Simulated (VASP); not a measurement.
# In16H (a cell with a defect) in VASP: single point with PBE

Aim: the single point of In16H (a cell with a defect) with PBE.

Program: VASP 6.6.1. These are calculated values, not measurements. Logs are shortened: lines on timing, memory, paths and dates and some standing lists are left out, and cuts for length are marked.

**1. The cell of the first run**

The cell holds a defect, 17 atoms: a = 8.296 Å, b = 8.296 Å, c = 8.296 Å, α = 109.45°, β = 109.45°, γ = 109.51°.

**2. Single point, PBE**

Input file INCAR:

```
  PREC = Accurate
  ENCUT = 400
  EDIFF = 1E-6
  ISMEAR = 0
  SIGMA = 0.1
  LREAL = False
  LASPH = True
  NELM = 120
  ALGO = Normal
  ISIF = 2
  LWAVE = False
  LCHARG = False
  GGA = PE
  NBANDS = 118
  GGA_COMPAT = False
```

Input file KPOINTS:

```
Automatic mesh
0
Gamma
  4 4 4
  0.5 0.5 0.5
```

Input file POSCAR:

```
In16H
1.0
    6.7754602306      0.0000000000     -4.7878627362
   -6.7754602306      0.0000000000     -4.7878627362
    0.0000000000      6.7754602306      4.7878627362
In H
16 1
Direct
    0.2431032442      0.7512910104      0.0012632352
    0.5036341106      0.5062876573      0.0043405170
    0.7472427914      0.2412923639     -0.0004677173
   -0.0001352331      0.7273408102      0.2540194970
    0.2527173031      0.4940730109      0.2522218332
    0.7472318959      0.7494943253      0.4913214581
   -0.0000466754      0.0040593188     -0.0226021547
    0.4963034777      0.2507204555      0.2526089656
    0.7401292996      0.0000315307      0.2500891367
    0.0000028462      0.4948824390      0.5030290023
    0.5036223086      0.7543589290      0.7562912076
    0.2596249477      0.2597399214      0.5096782923
    0.7568239311      0.5081317475      0.7581554352
    0.4963084988      0.0026332522      0.5007444343
   -0.0000613427      0.2529917255      0.7448540510
    0.2527025488      0.0022577166      0.7440325570
    1.0006447295      0.9587765773      1.2087913915
```

Potentials or basis: VASP PAW PBE potentials, release 64 (In_d, H).

Launch:

```bash
$ cat potpaw_PBE.64/In_d/POTCAR potpaw_PBE.64/H/POTCAR > POTCAR
$ mpirun -np 1 vasp_std > vasp.out
```

OUTCAR:

```text
PREC = Accurate
   ENCUT = 400
   EDIFF = 1E-6
   ISMEAR = 0
   LREAL = False
   LASPH = True
   NELM = 120
   ISIF = 2
   GGA = PE

 ion  position               nearest neighbor table
   1  0.243  0.751  0.001-  13 3.29   9 3.37   4 3.37   7 3.37  15 3.38  10 3.38   8 3.38  14 3.38
                            11 3.42   2 3.43   5 3.44  16 3.44
   2  0.504  0.506  0.004-   6 3.30   9 3.35  12 3.35  11 3.36   4 3.37   5 3.38  13 3.38  15 3.41
                             8 3.41  16 3.41   1 3.43   3 3.45
   3  0.747  0.241  1.000-   4 3.29  11 3.30   7 3.33   9 3.33  16 3.35  14 3.38  10 3.41   8 3.41
                             5 3.42  15 3.44  13 3.44   2 3.45
   4  1.000  0.727  0.254-  17 2.07  10 3.26   3 3.29   5 3.30   6 3.33  16 3.33   1 3.37  13 3.37
                             2 3.37  14 3.37  12 3.61   9 3.61   7 3.75
   5  0.253  0.494  0.252-   4 3.30   8 3.30   7 3.33  12 3.33   6 3.35   2 3.38  10 3.41  11 3.42
                             3 3.42  15 3.44   1 3.44  14 3.45
   6  0.747  0.749  0.491-   7 3.29   2 3.30   4 3.33   9 3.33   5 3.35   8 3.38  15 3.41  14 3.42
                            16 3.42  10 3.44  13 3.44  11 3.45
   7  1.000  0.004  0.977-  17 2.07  15 3.26  16 3.29   6 3.29   5 3.33   3 3.33  13 3.37   1 3.37
                            11 3.37   8 3.37  12 3.61   9 3.61   4 3.75
   8  0.496  0.251  0.253-   5 3.30  12 3.35   9 3.35  14 3.36   7 3.37   6 3.38   1 3.38  10 3.41
                             2 3.41   3 3.41  13 3.43  16 3.45
   9  0.740  0.000  0.250-  17 2.41   6 3.33   3 3.33   2 3.35  11 3.35  14 3.35   8 3.35  10 3.35
                            15 3.35   1 3.37  12 3.52   7 3.61   4 3.61
  10  0.000  0.495  0.503-   4 3.26  15 3.28   9 3.35  12 3.35  13 3.38   1 3.38   5 3.41   3 3.41
                            11 3.41   8 3.41  16 3.44   6 3.44
  11  0.504  0.754  0.756-   3 3.30   9 3.35  12 3.35   2 3.36   7 3.37  16 3.38  13 3.38  10 3.41
                            14 3.41   5 3.42   1 3.42   6 3.45
  12  0.260  0.260  0.510-  17 2.40   5 3.33  16 3.33   8 3.35  14 3.35  11 3.35   2 3.35  15 3.35
                            10 3.35  13 3.37   9 3.52   4 3.61   7 3.61
  13  0.757  0.508  0.758-   1 3.29   7 3.37   4 3.37  12 3.37  10 3.38  15 3.38   2 3.38  11 3.38
                            14 3.42   8 3.43   6 3.44   3 3.44
  14  0.496  0.003  0.501-  16 3.30  12 3.35   9 3.35   8 3.36   4 3.37   3 3.38   1 3.38  15 3.41
                            11 3.41   6 3.42  13 3.42   5 3.45
  15  1.000  0.253  0.745-   7 3.26  10 3.28  12 3.35   9 3.35   1 3.38  13 3.38   6 3.41  16 3.41
                            14 3.41   2 3.41   3 3.44   5 3.44
  16  0.253  0.002  0.744-   7 3.29  14 3.30   4 3.33  12 3.33   3 3.35  11 3.38  15 3.41   2 3.41
                             6 3.42  10 3.44   1 3.44   8 3.45
  17  0.001  0.959  0.209-   4 2.07   7 2.07  12 2.40   9 2.41

  LATTYP: Found a body centered tetragonal cell.
 ALAT       =     9.5819477494
 C/A-ratio  =     0.9993506250

  Lattice vectors:

 A1 = (   6.7754602306,   0.0000000000,  -4.7878627362)
 A2 = (  -6.7754602306,   0.0000000000,  -4.7878627362)
 A3 = (   0.0000000000,   6.7754602306,   4.7878627362)

Analysis of symmetry for initial positions (statically):
=====================================================================
 Subroutine PRICEL returns:
 Original cell was already a primitive cell.

 Routine SETGRP: Setting up the symmetry group for a
 body centered tetragonal supercell.

 Subroutine GETGRP returns: Found  1 space group operations
 (whereof  1 operations were pure point group operations)
 out of a pool of 16 trial point group operations.

The static configuration has the point symmetry C_1 .

Analysis of symmetry for dynamics (positions and initial velocities):
=====================================================================
 Subroutine PRICEL returns:
 Original cell was already a primitive cell.

 Routine SETGRP: Setting up the symmetry group for a
 body centered tetragonal supercell.

 Subroutine GETGRP returns: Found  1 space group operations
 (whereof  1 operations were pure point group operations)
 out of a pool of 16 trial point group operations.

The dynamic configuration has the point symmetry C_1 .

 Subroutine INISYM returns: Found  1 space group operations
 (whereof  1 operations are pure point group operations),
 and found     1 'primitive' translations

----------------------------------------------------------------------------------------

                                     Primitive cell

  volume of cell :     439.5915

  direct lattice vectors                    reciprocal lattice vectors
     6.775460231  0.000000000 -4.787862736     0.073795725  0.073795725 -0.104430730
[... 58 lines left out ...]
     0.000000000  0.036897863  0.000000000     0.000000000  0.000000000  0.250000000

  Length of vectors
     0.036909853  0.036909853  0.036897863

  Shift w.r.t. Gamma in fractional coordinates (k-lattice)
     0.500000000  0.500000000  0.500000000

 Subroutine IBZKPT returns following result:
 ===========================================

 Found     32 irreducible k-points:

 Following reciprocal coordinates:
            Coordinates               Weight
  0.125000  0.125000  0.125000      2.000000
  0.375000 -0.125000 -0.125000      2.000000
  0.125000  0.125000 -0.375000      2.000000
 -0.125000  0.375000 -0.125000      2.000000
  0.375000  0.125000  0.125000      2.000000
 -0.375000 -0.125000 -0.375000      2.000000
[... 16 lines left out ...]
 -0.375000 -0.375000 -0.375000      2.000000
 -0.125000  0.375000  0.375000      2.000000
 [... further k-points ...]
   k-points           NKPTS =     32   k-points in BZ     NKDIM =     32   number of bands    NBANDS=    118
   number of dos      NEDOS =    301   number of ions     NIONS =     17
   total plane-waves  NPLWV = 157464
   dimension x,y,z NGX =    54 NGY =   54 NGZ =   54
   dimension x,y,z NGXF=   108 NGYF=  108 NGZF=  108
   ions per type =              16   1
   NGX,Y,Z   is equivalent  to a cutoff of  10.82, 10.82, 10.82 a.u.
   NGXF,Y,Z  is equivalent  to a cutoff of  21.64, 21.64, 21.64 a.u.
 SYSTEM =  unknown system
   PREC   = accura    normal or accurate (medium, high low for compatibility)
   ISTART =      0    job   : 0-new  1-cont  2-samecut
   ICHARG =      2    charge: 1-file 2-atom 10-const
   ISPIN  =      1    spin polarized calculation?
   LNONCOLLINEAR =      F non collinear calculations
   LSORBIT =      F    spin-orbit coupling
   LASPH  =      T    aspherical Exc in radial PAW
   ENCUT  =  400.0 eV  29.40 Ry    5.42 a.u.  13.53 13.53 13.53*2*pi/ulx,y,z
   NELM   =    120;   NELMIN=  2; NELMDL= -5     # of ELM steps
   EDIFF  = 0.1E-05   stopping-criterion for ELM
   LREAL  =      F    real-space projection
   EDIFFG = 0.1E-04   stopping-criterion for IOM
   NSW    =      0    number of steps for IOM
   IBRION =     -1    ionic relax: 0-MD 1-quasi-New 2-CG
   NFREE  =      0    steps in history (QN), initial steepest desc. (CG)
   ISIF   =      2    stress and relaxation
   ISYM   =      2    0-nonsym 1-usesym 2-fastsym
   POTIM  = 0.5000    time-step for ionic-motion
   TEBEG  =    0.0;   TEEND  =   0.0 temperature during run
   PSTRESS=    0.0 pullay stress
   NELECT =     209.0000    total number of electrons
   NUPDOWN=      -1.0000    fix difference up-down
   EMIN   =  10.00;   EMAX   =-10.00  energy-range for DOS
   EFERMI =   0.00;   METHOD = LEGACY
   ISMEAR =     0;   SIGMA  =   0.10  broadening in eV -4-tet -1-fermi 0-gaus
   EFERMI_NEDOS =   21; number of points for ismear=-14 and -15
   IALGO  =     38    algorithm
   IMIX   =      4    mixing-type and parameters
     AMIX     =   0.40;   BMIX     =  1.00
     AMIX_MAG =   1.60;   BMIX_MAG =  1.00
  volume/ion in A,a.u.               =      25.86       174.50
  Fermi-wavevector in a.u.,A,eV,Ry     =   1.277734  2.414567 22.212933  1.632605
  Thomas-Fermi vector in A             =   2.410317
   LORBIT       =      0    0 simple, 1 ext, 2 COOP (PROOUT), +10 PAW based schemes
   GGA     = PE    functional components
   LHFCALC =     F    Hartree Fock is set to
   AEXX    =    0.0000 exact exchange contribution
   IVDW    =     0    specifies the selected vdW correction
   LEPSILON=     F    determine dielectric tensor
   LRPA    =     F    only Hartree local field effects (RPA)
 non-spin polarized calculation
 Gauss-broadening in eV      SIGMA  =   0.10
  energy-cutoff  :      400.00
  volume of cell :      439.59
 maximum number of plane-waves:      8027
 NGX is ok and might be reduce to    54

 number of electron     209.0000059 magnetization

 Free energy of the ion-electron system (eV)
  ---------------------------------------------------
  ext. energy  EPLUGINS =         0.00000000
  ---------------------------------------------------
  free energy    TOTEN  =       -43.26689662 eV

  energy without entropy =      -43.19558830  energy(sigma->0) =      -43.23124246

 E-fermi :   6.9630     XC(G=0): -10.0535

 val. band max:        6.9622612319   @ k =  -0.3750  -0.3750   0.3750
 cond. band min:       6.9646487201   @ k =   0.3750  -0.3750   0.3750
 fundamental gap:      0.0023874883
 Fermi energy:         6.9629796518

 k-point     1 :       0.1250    0.1250    0.1250
  band No.  band energies     occupation
      1      -7.7422      2.00000
      2      -7.7240      2.00000
      3      -7.7225      2.00000
      4      -7.6440      2.00000
      5      -7.6425      2.00000
      6      -7.6423      2.00000
[... 2845 lines left out ...]
    115       9.5621      0.00000
    116       9.9546      0.00000

 [... further k-points ...]

 [bands above 116 left out]

------------------------ aborting loop because EDIFF is reached ----------------------------------------

  FORCE on cell =-STRESS in cart. coord.  units (eV):
  Direction    XX          YY          ZZ          XY          YZ          ZX
  --------------------------------------------------------------------------------------
  -------------------------------------------------------------------------------------
  Total        2.1229259      2.1239588      1.9448660     -0.0798377      0.1993901      0.2003397
  in kB        7.7374192      7.7411840      7.0884451     -0.2909842      0.7267162      0.7301773
  external PRESSURE =       7.5223494 kB  Pullay stress =       0.0000000 kB

 VOLUME and BASIS-vectors are now :
 -----------------------------------------------------------------------------
  energy-cutoff  :      400.00
  volume of cell :      439.59
      direct lattice vectors                 reciprocal lattice vectors
     6.775460231  0.000000000 -4.787862736     0.073795725  0.073795725 -0.104430730
    -6.775460231  0.000000000 -4.787862736    -0.073795725  0.073795725 -0.104430730
     0.000000000  6.775460231  4.787862736     0.000000000  0.147591450  0.000000000

 POSITION                                       TOTAL-FORCE (eV/Angst)
 -----------------------------------------------------------------------------------
     -3.44321      0.00856     -4.75497         0.001824     -0.003498      0.001258
     -0.01798      0.02941     -4.81458         0.004107      0.001811      0.004551
      3.42805      6.77229      0.05265         0.010756     -0.000977     -0.001359
      1.84648      1.72110     -7.05341         0.016917     -0.009580      0.005174
     -1.63530      1.70892     -2.36793         0.004720     -0.006869      0.007061
     -0.01533      3.32893     -4.81374         0.006876     -0.004817     -0.006955
[... 9 lines left out ...]
      1.69688      5.04116      2.34161         0.000881     -0.010767      0.001447
     -6.49178      1.41466     -3.59391        -0.075600      0.075479      0.000058
 -----------------------------------------------------------------------------------
    total drift:                                0.002965     -0.002811     -0.000127

  FREE ENERGIE OF THE ION-ELECTRON SYSTEM (eV)
  ---------------------------------------------------
  free  energy   TOTEN  =       -43.2668966174 eV

  energy  without entropy=      -43.1955882993  energy(sigma->0) =      -43.23124246
```

It took 14 min on 1 thread of Intel Xeon 6975P-C (Granite Rapids), shared host; peak memory 0.87 GiB.

Results:

| Item | Value |
| --- | --- |
| Free energy | -43.2669 eV |
| Pressure | 0.8 GPa |
| Largest force | 0.107 eV/Å |
| Band gap on the k mesh | zero (an odd number of electrons rules out a gap without spin polarisation) |

Forces on the atoms (eV/Å):
```
In   0.002 -0.003  0.001
In   0.004  0.002  0.005
In   0.011 -0.001 -0.001
In   0.017 -0.010  0.005
In   0.005 -0.007  0.007
In   0.007 -0.005 -0.007
In   0.010 -0.017 -0.005
In  -0.002 -0.004 -0.005
In   0.007 -0.004 -0.002
In   0.006  0.001  0.005
In  -0.002 -0.004 -0.004
In   0.004 -0.006  0.002
In   0.003 -0.002 -0.001
In   0.004  0.002  0.004
In  -0.001 -0.006 -0.005
In   0.001 -0.011  0.001
H   -0.076  0.075  0.000
```

Stress tensor (GPa, compression positive):
```
 0.77 -0.03  0.07
-0.03  0.77  0.07
 0.07  0.07  0.71
```

Caveat: spin-orbit coupling is left out, which moves the levels of the heavy elements.
